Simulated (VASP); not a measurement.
# BN (P6_3/mmc) in VASP: notebook

Runs on BN. Level: PBE. Tasks: dielectric tensor, electric field gradients.

Program: VASP 6.6.1. These are calculated values, not measurements. Logs are shortened: lines on timing, memory, paths and dates and some standing lists are left out, and cuts for length are marked.

## 1. The cell of the first run

It takes space group P6_3/mmc (No. 194, hexagonal). The conventional cell has a = 2.498 Å, b = 2.498 Å, c = 6.636 Å, α = 90.00°, β = 90.00°, γ = 120.00°. B (site symmetry -6m2) has 3 N at 1.44 Å within 1.9 Å. Within 1.9 Å of N (site symmetry -6m2) lie 3 B at 1.44 Å.

## 2. Dielectric tensor, PBE

INCAR reads:

```
SYSTEM = BN
PREC     = Accurate       ! precision mode
ENCUT    = 520            ! plane-wave cutoff, eV
EDIFF    = 1E-8           ! SCF threshold, eV
ISMEAR   = 0              ! smearing method
SIGMA    = 0.01           ! smearing width, eV
LREAL    = .FALSE.        ! projectors in reciprocal space
LASPH    = .TRUE.         ! aspherical terms in the spheres
NELM     = 100            ! most SCF steps
ALGO     = Normal         ! electronic algorithm
ISIF     = 2              ! what is computed and relaxed
LWAVE    = .FALSE.        ! write WAVECAR
LCHARG   = .FALSE.        ! write CHGCAR
GGA      = PE             ! functional
LEPSILON = .TRUE.         ! dielectric tensor by DFPT
```

KPOINTS reads:

```
Automatic mesh
0
G
  13 13 4
  0 0 0
```

POSCAR reads:

```
BN
1.0
    2.4982400000      0.0000000000      0.0000000000
   -1.2491200000      2.1635393048      0.0000000000
    0.0000000000      0.0000000000      6.6357000000
B N
2 2
Direct
    0.3333333333      0.6666666667      0.2500000000
    0.6666666667      0.3333333333      0.7500000000
    0.3333333333      0.6666666667      0.7500000000
    0.6666666667      0.3333333333      0.2500000000
```

Potentials or basis: VASP PAW PBE potentials, release 64 (B, N).

Run with:

```console
> cat potpaw_PBE.64/B/POTCAR potpaw_PBE.64/N/POTCAR > POTCAR
> mpirun -np 1 vasp_std > vasp.out
```

OUTCAR:

```text
SYSTEM = BN
   PREC = Accurate
   ENCUT = 520
   EDIFF = 1E-8
   ISMEAR = 0
   LREAL = .FALSE.
   LASPH = .TRUE.
   NELM = 100
   ISIF = 2
   GGA = PE
   LEPSILON = .TRUE.

 ion  position               nearest neighbor table
   1  0.333  0.667  0.250-   4 1.44   4 1.44   4 1.44
   2  0.667  0.333  0.750-   3 1.44   3 1.44   3 1.44
   3  0.333  0.667  0.750-   2 1.44   2 1.44   2 1.44
   4  0.667  0.333  0.250-   1 1.44   1 1.44   1 1.44

  LATTYP: Found a hexagonal cell.
 ALAT       =     2.4982400000
 C/A-ratio  =     2.6561499296

  Lattice vectors:

 A1 = (   2.4982400000,   0.0000000000,   0.0000000000)
 A2 = (  -1.2491200000,   2.1635393048,   0.0000000000)
 A3 = (   0.0000000000,   0.0000000000,   6.6357000000)

Analysis of symmetry for initial positions (statically):
=====================================================================
 Subroutine PRICEL returns:
 Original cell was already a primitive cell.

 Routine SETGRP: Setting up the symmetry group for a
 hexagonal supercell.

 Subroutine GETGRP returns: Found 24 space group operations
 (whereof 12 operations were pure point group operations)
 out of a pool of 24 trial point group operations.

The static configuration has the point symmetry D_3d.
 The point group associated with its full space group is D_6h.

Analysis of symmetry for dynamics (positions and initial velocities):
=====================================================================
 Subroutine PRICEL returns:
 Original cell was already a primitive cell.

 Routine SETGRP: Setting up the symmetry group for a
 hexagonal supercell.

 Subroutine GETGRP returns: Found 24 space group operations
 (whereof 12 operations were pure point group operations)
 out of a pool of 24 trial point group operations.

The dynamic configuration has the point symmetry D_3d.
 The point group associated with its full space group is D_6h.

 Subroutine INISYM returns: Found 24 space group operations
 (whereof 12 operations are pure point group operations),
 and found     1 'primitive' translations

----------------------------------------------------------------------------------------

                                     Primitive cell

  volume of cell :      35.8662

  direct lattice vectors                    reciprocal lattice vectors
     2.498240000  0.000000000  0.000000000     0.400281798  0.231102804  0.000000000
    -1.249120000  2.163539305  0.000000000     0.000000000  0.462205608  0.000000000
     0.000000000  0.000000000  6.635700000     0.000000000  0.000000000  0.150700002

  length of vectors
     2.498240000  2.498240000  6.635700000     0.462205608  0.462205608  0.150700002

  position of ions in fractional coordinates (direct lattice)
     0.333333333  0.666666667  0.250000000
     0.666666667  0.333333333  0.750000000
     0.333333333  0.666666667  0.750000000
     0.666666667  0.333333333  0.250000000

  ion indices of the primitive-cell ions
   primitive index   ion index
                 1           1
                 2           2
                 3           3
                 4           4

----------------------------------------------------------------------------------------

 KPOINTS: Automatic mesh

Automatic generation of k-mesh.
 Grid dimensions read from file:
 generate k-points for:   13   13    4

 Generating k-lattice:

  Cartesian coordinates                     Fractional coordinates (reciprocal lattice)
     0.030790908  0.017777139  0.000000000     0.076923077  0.000000000  0.000000000
     0.000000000  0.035554278  0.000000000     0.000000000  0.076923077  0.000000000
     0.000000000  0.000000000  0.037675000     0.000000000  0.000000000  0.250000000

  Length of vectors
     0.035554278  0.035554278  0.037675000

[... 94 lines left out ...]
 number of electron      15.9999997 magnetization

 E-fermi :   2.4019     XC(G=0): -10.0886

 val. band max:        2.3535598758   @ k =   0.3077   0.3077   0.0000
 cond. band min:       6.6547523077   @ k =   0.4615   0.0769   0.0000
 fundamental gap:      4.3011924319
 Fermi energy:         2.4018953459

 k-point     1 :       0.0000    0.0000    0.0000
  band No.  band energies     occupation
      1     -15.5317      2.00000
      2     -15.2363      2.00000
      3      -3.9420      2.00000
      4      -1.8138      2.00000
      5       0.9861      2.00000
      6       0.9861      2.00000
      7       1.0231      2.00000
      8       1.0231      2.00000
      9       7.5741      0.00000
     10      12.6587      0.00000
     11      13.9156      0.00000
     12      13.9159      0.00000
[... 331 lines left out ...]
 k-point    24 :       0.1538    0.0000    0.2500
  band No.  band energies     occupation
      1     -15.0317      2.00000
      2     -14.8343      2.00000
      3      -3.0569      2.00000
      4      -1.6271      2.00000
      5      -0.7289      2.00000
      6      -0.6938      2.00000
      7       0.2034      2.00000
      8       0.2374      2.00000
      9       8.9905      0.00000
     10      11.7703      0.00000
     11      13.5005      0.00000
     12      13.7290      0.00000

 [... further k-points ...]

  FORCE on cell =-STRESS in cart. coord.  units (eV):
  Direction    XX          YY          ZZ          XY          YZ          ZX
  --------------------------------------------------------------------------------------
  -------------------------------------------------------------------------------------
  Total        1.4089691      1.4089691      0.6364674      0.0000000      0.0000000     -0.0000000
  in kB       62.9399438     62.9399438     28.4315818      0.0000000      0.0000000     -0.0000000
  external PRESSURE =      51.4371565 kB  Pullay stress =       0.0000000 kB

 VOLUME and BASIS-vectors are now :
 -----------------------------------------------------------------------------
  energy-cutoff  :      520.00
  volume of cell :       35.87
      direct lattice vectors                 reciprocal lattice vectors
     2.498240000  0.000000000  0.000000000     0.400281798  0.231102804  0.000000000
    -1.249120000  2.163539305  0.000000000     0.000000000  0.462205608  0.000000000
     0.000000000  0.000000000  6.635700000     0.000000000  0.000000000  0.150700002

 POSITION                                       TOTAL-FORCE (eV/Angst)
 -----------------------------------------------------------------------------------
     -0.00000      1.44236      1.65892         0.000000     -0.000000      0.000000
      1.24912      0.72118      4.97677        -0.000000      0.000000      0.000000
     -0.00000      1.44236      4.97677         0.000000      0.000000      0.000000
      1.24912      0.72118      1.65892         0.000000     -0.000000      0.000000
 -----------------------------------------------------------------------------------
    total drift:                                0.000000     -0.000000      0.000000

  FREE ENERGIE OF THE ION-ELECTRON SYSTEM (eV)
  ---------------------------------------------------
  free  energy   TOTEN  =       -35.1468946890 eV

  energy  without entropy=      -35.1468946890  energy(sigma->0) =      -35.14689469

 HEAD OF MICROSCOPIC STATIC DIELECTRIC TENSOR (INDEPENDENT PARTICLE, excluding Hartree and local field effects)
 ------------------------------------------------------
           4.834467     0.000000     0.000000
           0.000000     4.834467     0.000000
           0.000000    -0.000000     3.012779
 ------------------------------------------------------

 Free energy of the ion-electron system (eV)
  ---------------------------------------------------
  ---------------------------------------------------
  free energy    TOTEN  =        -0.39631175 eV

  energy without entropy =       -0.39631175

------------------------ aborting loop because EDIFF is reached ----------------------------------------

--------------------------------------- Ionic step        2  -------------------------------------------

------------------------ aborting loop because EDIFF is reached ----------------------------------------

--------------------------------------- Ionic step        3  -------------------------------------------

 Free energy of the ion-electron system (eV)
  ---------------------------------------------------
  ---------------------------------------------------
  free energy    TOTEN  =        -0.18681436 eV

  energy without entropy =       -0.18681436

------------------------ aborting loop because EDIFF is reached ----------------------------------------

 PIEZOELECTRIC TENSOR FIELD DIRECTION 3  (e Angst)
 -----------------------------------------------------------------------------
    -0.00026 -0.00000  0.00000           ( -0.00000  0.00000  0.00000)
    -0.00000 -0.00026  0.00000           (  0.00000 -0.00000  0.00000)
     0.00000  0.00000  0.00022           (  0.00000  0.00000 -0.00000)

 PIEZOELECTRIC TENSOR FIELD DIRECTION 3  (C/m^2)
 -----------------------------------------------------------------------------
    -0.00012 -0.00000  0.00000
    -0.00000 -0.00012  0.00000
     0.00000  0.00000  0.00010

 MACROSCOPIC STATIC DIELECTRIC TENSOR (including local field effects in DFT)
 ------------------------------------------------------
           4.745781     0.000000     0.000000
           0.000000     4.745781    -0.000000
           0.000000     0.000000     2.689792
 ------------------------------------------------------

 PIEZOELECTRIC TENSOR (including local field effects)  for field in x, y, z        (e  Angst)
          XX          YY          ZZ          XY          YZ          ZX
  --------------------------------------------------------------------------------
  x     0.00000     0.00000     0.00000     0.00000     0.00000     0.00000
  y     0.00000     0.00000     0.00000     0.00000     0.00000     0.00000
  z     0.00000     0.00000     0.00000     0.00000     0.00000     0.00000

 PIEZOELECTRIC TENSOR (including local field effects)  for field in x, y, z        (C/m^2)
          XX          YY          ZZ          XY          YZ          ZX
  --------------------------------------------------------------------------------
  x     0.00000     0.00000     0.00000     0.00000     0.00000     0.00000
  y     0.00000     0.00000     0.00000     0.00000     0.00000     0.00000
  z     0.00000     0.00000     0.00000     0.00000     0.00000     0.00000

 BORN EFFECTIVE CHARGES (including local field effects) (in |e|, cummulative output)
 ---------------------------------------------------------------------------------
 ion    1
    1     2.70851     0.00000     0.00000
    2     0.00000     2.70851     0.00000
    3     0.00000     0.00000     0.74613
 ion    2
    1     2.70851     0.00000     0.00000
    2     0.00000     2.70851     0.00000
    3     0.00000     0.00000     0.74613
 ion    3
    1    -2.70851     0.00000     0.00000
    2     0.00000    -2.70851     0.00000
    3    -0.00000     0.00000    -0.74613
 ion    4
    1    -2.70851     0.00000     0.00000
    2     0.00000    -2.70851     0.00000
    3     0.00000     0.00000    -0.74613
```

It took 4.3 min on 1 thread of AMD EPYC 7R13 (Zen 3), shared host; peak memory 0.25 GiB.

Results:

| Property | Result |
| --- | --- |
| Band gap on the k mesh | 4.30 eV (least direct gap 4.68 eV) |
| Electronic dielectric tensor (diagonal) | 4.75, 4.75, 2.69 |
| Born charges (mean of the diagonal) | B +2.05; N -2.05 e |

Levels at points of the mesh, in eV from the valence-band top:
```
           k point  band 5  band 6  band 7  band 8  band 9  band 10  band 11  band 12
(0.00, 0.00, 0.00)   -1.37   -1.37   -1.33   -1.33    5.22    10.31    11.56    11.56
(0.00, 0.00, 0.50)   -1.35   -1.35   -1.35   -1.35    7.60     7.60    11.62    11.62
```

Electronic dielectric tensor:
```
4.75 0.00 0.00
0.00 4.75 0.00
0.00 0.00 2.69
```

Born effective charge tensors (e):
atom 1, B
```
2.71 0.00 0.00
0.00 2.71 0.00
0.00 0.00 0.75
```
atom 2, B
```
2.71 0.00 0.00
0.00 2.71 0.00
0.00 0.00 0.75
```
atom 3, N
```
-2.71  0.00  0.00
 0.00 -2.71  0.00
 0.00  0.00 -0.75
```
atom 4, N
```
-2.71  0.00  0.00
 0.00 -2.71  0.00
 0.00  0.00 -0.75
```

Caveat: this functional lacks dispersion, which binds layers or chains, so the pressure and a relaxed spacing across them are unreliable. A k mesh can miss the band edges.

(Continued in part 2 of 2.)
